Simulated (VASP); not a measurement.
# SnP4 (Im-3m) in VASP: further runs

The runs below take SnP4 through single point, relaxation of cell and atoms, with PBE.

Everything below comes from runs of VASP 6.6.1. Logs are shortened: lines on timing, memory, paths and dates and some standing lists are left out, and cuts for length are marked.

### Step 1. The cell of the first run

It takes space group Im-3m (No. 229, cubic). Conventional cell: a = 5.907 Å, b = 5.907 Å, c = 5.907 Å, α = 90.00°, β = 90.00°, γ = 90.00°. Sn (site symmetry m-3m) has 8 P at 2.56 Å within 3.4 Å. P (site symmetry -3m) has 2 Sn at 2.56 Å and 6 P at 2.95 Å within 3.4 Å.

The cell was generated, and may not be a known phase.

### Step 2. Single point, PBE

INCAR reads:

```
SYSTEM = SnP4
PREC = Accurate
ENCUT = 520
EDIFF = 1E-6
ISMEAR = 0
SIGMA = 0.1
LREAL = .False.
LASPH = .True.
NELM = 80
ALGO = Normal
ISIF = 2
LWAVE = .False.
LCHARG = .True.
GGA = PE
LELF = .True.
LVHAR = .True.
NBANDS = 25
```

KPOINTS reads:

```
regular mesh
0
Gamma
  4 4 4
  0 0 0
```

POSCAR reads:

```
SnP4
1.0
   -2.9536838600      2.9536838600      2.9536838600
    2.9536838600     -2.9536838600      2.9536838600
    2.9536838600      2.9536838600     -2.9536838600
Sn P
1 4
Direct
    0.0000000000      0.0000000000      0.0000000000
    0.5000000000      0.5000000000      0.5000000000
    0.5000000000      0.0000000000      0.0000000000
    0.0000000000      0.0000000000      0.5000000000
    0.0000000000      0.5000000000      0.0000000000
```

Potentials or basis: VASP PAW PBE potentials, release 64 (Sn_d, P).

On the command line:

```console
$ cat potpaw_PBE.64/Sn_d/POTCAR potpaw_PBE.64/P/POTCAR > POTCAR
$ mpirun -np 1 vasp_std > vasp.out
```

OUTCAR:

```text
SYSTEM = SnP4
   PREC = Accurate
   ENCUT = 520
   EDIFF = 1E-6
   ISMEAR = 0
   LREAL = .False.
   LASPH = .True.
   NELM = 80
   ISIF = 2
   GGA = PE

 ion  position               nearest neighbor table
   1  0.000  0.000  0.000-   2 2.56   3 2.56   4 2.56   5 2.56   4 2.56   5 2.56   3 2.56   2 2.56

   2  0.500  0.500  0.500-   1 2.56   1 2.56   4 2.95   5 2.95   3 2.95   5 2.95   4 2.95   3 2.95

   3  0.500  0.000  0.000-   1 2.56   1 2.56   4 2.95   5 2.95   2 2.95   2 2.95   4 2.95   5 2.95

   4  0.000  0.000  0.500-   1 2.56   1 2.56   3 2.95   5 2.95   2 2.95   5 2.95   3 2.95   2 2.95

   5  0.000  0.500  0.000-   1 2.56   1 2.56   3 2.95   4 2.95   2 2.95   4 2.95   2 2.95   3 2.95

  LATTYP: Found a body centered cubic cell.
 ALAT       =     5.9073677200

  Lattice vectors:

 A1 = (  -2.9536838600,   2.9536838600,   2.9536838600)
 A2 = (   2.9536838600,  -2.9536838600,   2.9536838600)
 A3 = (   2.9536838600,   2.9536838600,  -2.9536838600)

Analysis of symmetry for initial positions (statically):
=====================================================================
 Subroutine PRICEL returns:
 Original cell was already a primitive cell.

 Routine SETGRP: Setting up the symmetry group for a
 body centered cubic supercell.

 Subroutine GETGRP returns: Found 48 space group operations
 (whereof 48 operations were pure point group operations)
 out of a pool of 48 trial point group operations.

The static configuration has the point symmetry O_h .

Analysis of symmetry for dynamics (positions and initial velocities):
=====================================================================
 Subroutine PRICEL returns:
 Original cell was already a primitive cell.

 Routine SETGRP: Setting up the symmetry group for a
 body centered cubic supercell.

 Subroutine GETGRP returns: Found 48 space group operations
 (whereof 48 operations were pure point group operations)
 out of a pool of 48 trial point group operations.

The dynamic configuration has the point symmetry O_h .

 Subroutine INISYM returns: Found 48 space group operations
 (whereof 48 operations are pure point group operations),
 and found     1 'primitive' translations

----------------------------------------------------------------------------------------

                                     Primitive cell

  volume of cell :     103.0747

  direct lattice vectors                    reciprocal lattice vectors
    -2.953683860  2.953683860  2.953683860     0.000000000  0.169280134  0.169280134
     2.953683860 -2.953683860  2.953683860     0.169280134  0.000000000  0.169280134
     2.953683860  2.953683860 -2.953683860     0.169280134  0.169280134  0.000000000

  length of vectors
     5.115930515  5.115930515  5.115930515     0.239398262  0.239398262  0.239398262

  position of ions in fractional coordinates (direct lattice)
     0.000000000  0.000000000  0.000000000
     0.500000000  0.500000000  0.500000000
     0.500000000  0.000000000  0.000000000
     0.000000000  0.000000000  0.500000000
     0.000000000  0.500000000  0.000000000

  ion indices of the primitive-cell ions
   primitive index   ion index
                 1           1
                 2           2
                 3           3
                 4           4
                 5           5

----------------------------------------------------------------------------------------

 KPOINTS: regular mesh

Automatic generation of k-mesh.
 Grid dimensions read from file:
 generate k-points for:    4    4    4

 Generating k-lattice:

  Cartesian coordinates                     Fractional coordinates (reciprocal lattice)
     0.000000000  0.042320034  0.042320034     0.250000000  0.000000000  0.000000000
     0.042320034  0.000000000  0.042320034     0.000000000  0.250000000  0.000000000
     0.042320034  0.042320034  0.000000000     0.000000000  0.000000000  0.250000000

  Length of vectors
     0.059849565  0.059849565  0.059849565

  Shift w.r.t. Gamma in fractional coordinates (k-lattice)
     0.000000000  0.000000000  0.000000000

 Subroutine IBZKPT returns following result:
 ===========================================

 Found      8 irreducible k-points:

 Following reciprocal coordinates:
            Coordinates               Weight
  0.000000  0.000000  0.000000      1.000000
  0.250000  0.000000  0.000000     12.000000
  0.500000  0.000000  0.000000      6.000000
  0.250000  0.250000  0.000000     24.000000
  0.250000  0.250000  0.250000      2.000000
 -0.250000  0.250000  0.250000      6.000000
  0.500000  0.500000  0.250000     12.000000
  0.500000  0.500000  0.500000      1.000000
   k-points           NKPTS =      8   k-points in BZ     NKDIM =      8   number of bands    NBANDS=     25
   number of dos      NEDOS =    301   number of ions     NIONS =      5
   total plane-waves  NPLWV =  64000
   dimension x,y,z NGX =    40 NGY =   40 NGZ =   40
   dimension x,y,z NGXF=    80 NGYF=   80 NGZF=   80
   ions per type =               1   4
   NGX,Y,Z   is equivalent  to a cutoff of  13.00, 13.00, 13.00 a.u.
   NGXF,Y,Z  is equivalent  to a cutoff of  26.00, 26.00, 26.00 a.u.
 SYSTEM =  SnP4
   PREC   = accura    normal or accurate (medium, high low for compatibility)
   ISTART =      0    job   : 0-new  1-cont  2-samecut
   ICHARG =      2    charge: 1-file 2-atom 10-const
   ISPIN  =      1    spin polarized calculation?
   LNONCOLLINEAR =      F non collinear calculations
   LSORBIT =      F    spin-orbit coupling
   LASPH  =      T    aspherical Exc in radial PAW
   ENCUT  =  520.0 eV  38.22 Ry    6.18 a.u.   9.51  9.51  9.51*2*pi/ulx,y,z
   NELM   =     80;   NELMIN=  2; NELMDL= -5     # of ELM steps
   EDIFF  = 0.1E-05   stopping-criterion for ELM
   LREAL  =      F    real-space projection
   EDIFFG = 0.1E-04   stopping-criterion for IOM
   NSW    =      0    number of steps for IOM
   IBRION =     -1    ionic relax: 0-MD 1-quasi-New 2-CG
   NFREE  =      0    steps in history (QN), initial steepest desc. (CG)
   ISIF   =      2    stress and relaxation
   ISYM   =      2    0-nonsym 1-usesym 2-fastsym
   POTIM  = 0.5000    time-step for ionic-motion
   TEBEG  =    0.0;   TEEND  =   0.0 temperature during run
   PSTRESS=    0.0 pullay stress
   NELECT =      34.0000    total number of electrons
   NUPDOWN=      -1.0000    fix difference up-down
   EMIN   =  10.00;   EMAX   =-10.00  energy-range for DOS
   EFERMI =   0.00;   METHOD = LEGACY
   ISMEAR =     0;   SIGMA  =   0.10  broadening in eV -4-tet -1-fermi 0-gaus
   EFERMI_NEDOS =   21; number of points for ismear=-14 and -15
   IALGO  =     38    algorithm
   IMIX   =      4    mixing-type and parameters
     AMIX     =   0.40;   BMIX     =  1.00
     AMIX_MAG =   1.60;   BMIX_MAG =  1.00
  volume/ion in A,a.u.               =      20.61       139.12
  Fermi-wavevector in a.u.,A,eV,Ry     =   1.131142  2.137548 17.408413  1.279482
  Thomas-Fermi vector in A             =   2.267840
   LORBIT       =      0    0 simple, 1 ext, 2 COOP (PROOUT), +10 PAW based schemes
   GGA     = PE    functional components
   LHFCALC =     F    Hartree Fock is set to
   AEXX    =    0.0000 exact exchange contribution
   IVDW    =     0    specifies the selected vdW correction
   LEPSILON=     F    determine dielectric tensor
   LRPA    =     F    only Hartree local field effects (RPA)
 non-spin polarized calculation
 Gauss-broadening in eV      SIGMA  =   0.10
  energy-cutoff  :      520.00
  volume of cell :      103.07
 maximum number of plane-waves:      2779
 NGX is ok and might be reduce to    40

 number of electron      33.9999991 magnetization

 Free energy of the ion-electron system (eV)
  ---------------------------------------------------
  ext. energy  EPLUGINS =         0.00000000
  ---------------------------------------------------
  free energy    TOTEN  =       -20.29006566 eV

  energy without entropy =      -20.26847068  energy(sigma->0) =      -20.27926817

 E-fermi :   6.6449     XC(G=0): -10.0177

 val. band max:        6.6255942163   @ k =   0.2500   0.0000   0.0000
 cond. band min:       6.6515832600   @ k =   0.5000   0.5000   0.2500
 fundamental gap:      0.0259890436
 Fermi energy:         6.6449156465

 k-point     1 :       0.0000    0.0000    0.0000
  band No.  band energies     occupation
      1     -15.4037      2.00000
      2     -15.4037      2.00000
      3     -15.4037      2.00000
      4     -15.2836      2.00000
      5     -15.2836      2.00000
      6      -7.5597      2.00000
[... 17 lines left out ...]
     24      10.9143      0.00000
     25      12.6547      0.00000

 k-point     2 :       0.2500    0.0000    0.0000
  band No.  band energies     occupation
      1     -15.4044      2.00000
      2     -15.4000      2.00000
      3     -15.3952      2.00000
      4     -15.2842      2.00000
      5     -15.2841      2.00000
      6      -7.1242      2.00000
[... 17 lines left out ...]
     24      10.5703      0.00000
     25      13.3873      0.00000

 k-point     3 :       0.5000    0.0000    0.0000
  band No.  band energies     occupation
      1     -15.4050      2.00000
      2     -15.3963      2.00000
      3     -15.3865      2.00000
      4     -15.2848      2.00000
      5     -15.2845      2.00000
      6      -6.2236      2.00000
[... 17 lines left out ...]
     24      12.3616      0.00000
     25      13.3298      0.00000

 k-point     4 :       0.2500    0.2500    0.0000
  band No.  band energies     occupation
      1     -15.4024      2.00000
      2     -15.3960      2.00000
      3     -15.3893      2.00000
      4     -15.2848      2.00000
      5     -15.2846      2.00000
      6      -6.3458      2.00000
[... 17 lines left out ...]
     24      12.1462      0.00000
     25      12.3362      0.00000

 k-point     5 :       0.2500    0.2500    0.2500
  band No.  band energies     occupation
      1     -15.3961      2.00000
      2     -15.3961      2.00000
      3     -15.3961      2.00000
      4     -15.2845      2.00000
      5     -15.2845      2.00000
      6      -5.9282      2.00000
[... 17 lines left out ...]
     24      12.6195      0.00000
     25      12.6195      0.00000

 k-point     6 :      -0.2500    0.2500    0.2500
  band No.  band energies     occupation
      1     -15.3958      2.00000
      2     -15.3958      2.00000
      3     -15.3954      2.00000
      4     -15.2850      2.00000
      5     -15.2847      2.00000
      6      -6.6966      2.00000
[... 17 lines left out ...]
     24      11.8516      0.00000
     25      11.9878      0.00000

 k-point     7 :       0.5000    0.5000    0.2500
  band No.  band energies     occupation
      1     -15.3961      2.00000
      2     -15.3917      2.00000
      3     -15.3868      2.00000
      4     -15.2857      2.00000
      5     -15.2855      2.00000
      6      -5.7837      2.00000
[... 17 lines left out ...]
     24      10.7833      0.00000
     25      12.7317      0.00000

 k-point     8 :       0.5000    0.5000    0.5000
  band No.  band energies     occupation
      1     -15.3872      2.00000
      2     -15.3872      2.00000
      3     -15.3872      2.00000
      4     -15.2865      2.00000
      5     -15.2865      2.00000
      6      -4.7673      2.00000
[... 17 lines left out ...]
     24       9.8211      0.00000
     25      11.5763      0.00000

------------------------ aborting loop because EDIFF is reached ----------------------------------------

  FORCE on cell =-STRESS in cart. coord.  units (eV):
  Direction    XX          YY          ZZ          XY          YZ          ZX
  --------------------------------------------------------------------------------------
  -------------------------------------------------------------------------------------
  Total        3.6158666      3.6158666      3.6158666      0.0000000      0.0000000      0.0000000
  in kB       56.2044838     56.2044838     56.2044838      0.0000000      0.0000000      0.0000000
  external PRESSURE =      56.2044838 kB  Pullay stress =       0.0000000 kB

 VOLUME and BASIS-vectors are now :
 -----------------------------------------------------------------------------
  energy-cutoff  :      520.00
  volume of cell :      103.07
      direct lattice vectors                 reciprocal lattice vectors
    -2.953683860  2.953683860  2.953683860     0.000000000  0.169280134  0.169280134
     2.953683860 -2.953683860  2.953683860     0.169280134  0.000000000  0.169280134
     2.953683860  2.953683860 -2.953683860     0.169280134  0.169280134  0.000000000

 POSITION                                       TOTAL-FORCE (eV/Angst)
 -----------------------------------------------------------------------------------
      0.00000      0.00000      0.00000        -0.000000     -0.000000      0.000000
      1.47684      1.47684      1.47684        -0.000000     -0.000000      0.000000
     -1.47684      1.47684      1.47684         0.000000     -0.000000      0.000000
      1.47684      1.47684     -1.47684         0.000000      0.000000      0.000000
      1.47684     -1.47684      1.47684        -0.000000      0.000000     -0.000000
 -----------------------------------------------------------------------------------
    total drift:                                0.000000     -0.000000      0.000000

  FREE ENERGIE OF THE ION-ELECTRON SYSTEM (eV)
  ---------------------------------------------------
  free  energy   TOTEN  =       -20.2900656601 eV

  energy  without entropy=      -20.2684706787  energy(sigma->0) =      -20.27926817
```

It took 15 s on 1 thread of AMD EPYC 9R45 (Zen 5), shared host; peak memory 0.2 GiB.

What came out:

* Free energy: -20.2901 eV
* Pressure: 5.6 GPa
* Band gap on the k mesh: zero (bands 17 and 18 overlap by 2.98 eV)

Caveat: the k points lie up to 0.38 Å⁻¹ apart, too coarse for converged energies and pressures of a metal; spin-orbit coupling is left out, which moves the levels of the heavy elements.

### Step 3. Single point, PBE

This run uses another cell than the first one, of 22.29 Å³/atom.

INCAR reads:

```
ALGO = Normal
EDIFF = 1E-7
ENCUT = 520
GGA = PE
ISIF = 2
ISMEAR = 0
LASPH = T
LCHARG = F
LREAL = F
LWAVE = F
NBANDS = 25
NELM = 100
PREC = Accurate
SIGMA = 0.1
```

KPOINTS reads:

```
k-points
0
Gamma
  4 4 4
```

POSCAR, as its differences from that of step 2:

```diff
@@ -2,5 +2,5 @@
 1.0
-   -2.9536838600      2.9536838600      2.9536838600
-    2.9536838600     -2.9536838600      2.9536838600
-    2.9536838600      2.9536838600     -2.9536838600
+   -3.0317499335      3.0317499335      3.0317499335
+    3.0317499335     -3.0317499335      3.0317499335
+    3.0317499335      3.0317499335     -3.0317499335
 Sn P
```

Potentials or basis: VASP PAW PBE potentials, release 64 (Sn_d, P).

On the command line:

```console
$ cat potpaw_PBE.64/Sn_d/POTCAR potpaw_PBE.64/P/POTCAR > POTCAR
$ mpirun -np 1 vasp_std > vasp.out
```

Wall time 15 s (1 thread of AMD EPYC 9R45 (Zen 5), shared host); peak memory 0.2 GiB.

Results (log left out):

* Free energy: -20.4249 eV
* Pressure: -0.2 GPa
* Band gap on the k mesh: zero (bands 17 and 18 overlap by 2.83 eV)

Levels at points of the mesh, in eV from the Fermi level:
```
           k point  band 13  band 14  band 15  band 16  band 17  band 18  band 19  band 20  band 21  band 22
(0.00, 0.00, 0.00)    -4.25    -3.24    -3.24    -3.24     1.22     1.22     1.22     2.41     2.79     2.79
(0.50, 0.00, 0.00)    -2.49    -2.05    -1.66    -1.50    -1.06    -0.32     0.11     1.84     2.26     2.36
(0.50, 0.50, 0.50)    -2.32    -2.32    -2.32     1.82     1.82     1.82     2.23     2.23     2.23     2.88
```

Caveat: the k points lie up to 0.37 Å⁻¹ apart, too coarse for converged energies and pressures of a metal; spin-orbit coupling is left out, which moves the levels of the heavy elements.

[end of part 1 of 3]

The gap in the log of VASP goes by the Fermi energy; the results here count the filled bands.